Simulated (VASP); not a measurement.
Write the native input for VASP 6.6.1 that does the following.

```
Task                   : single point
Functional             : PBE
Potentials or basis    : VASP PAW PBE potentials, release 64 (Sc_sv)
Cutoff                 : 500 eV
k mesh                 : 2 × 2 × 1
Occupations            : gaussian, width 0.1 eV
Spin                   : collinear spin
Starting moments       : [0.65, -0.65] μB
Fixed moment           : 0 μB
Dipole correction      : no
Further INCAR settings : ALGO = Normal; EDIFF = 1e-06; NBANDS = 22
```

The structure of Sc lies in POSCAR:

```
Sc
1.0
    3.2480454481      0.0000000000      0.0000000000
   -1.6240227241      2.8128898707      0.0000000000
    0.0000000000      0.0000000000      5.1968727170
Sc
2
Direct
    0.3333333333      0.6666666667      0.2500000000
    0.6666666667      0.3333333333      0.7500000000
```

These files were run (other wordings do the same):

INCAR

```
SYSTEM = Sc
ALGO = Normal
EDIFF = 1E-6
ENCUT = 500
GGA = PE
GGA_COMPAT = .FALSE.
ISIF = 2
ISMEAR = 0
ISPIN = 2
LASPH = .TRUE.
LCHARG = .FALSE.
LMAXMIX = 4
LORBIT = 11
LREAL = .FALSE.
LWAVE = .FALSE.
MAGMOM = 0.65 -0.65
NBANDS = 22
NELM = 200
NUPDOWN = 0.0
PREC = Accurate
SIGMA = 0.1
```

KPOINTS

```
k-points
0
G
  2 2 1
  0 0 0
```

Potentials or basis: VASP PAW PBE potentials, release 64 (Sc_sv).

The run is started by

```bash
$ cat potpaw_PBE.64/Sc_sv/POTCAR > POTCAR
$ mpirun -np 1 vasp_std > vasp.out
```

Results of the run:

| Property | Result |
| --- | --- |
| Pressure | -7.4 GPa |
| Net moment | 0.00 μB per cell |
| Valence electrons inside the program's atomic spheres | Sc 9.47 |

Caveat: the k points lie up to 1.21 Å⁻¹ apart, too coarse for converged energies, forces and pressures; the total moment is fixed, so each spin has its own Fermi level.

Wall time 12 s on 1 thread of Intel Xeon 8481C, with other jobs on the host, peak memory 0.17 GiB.
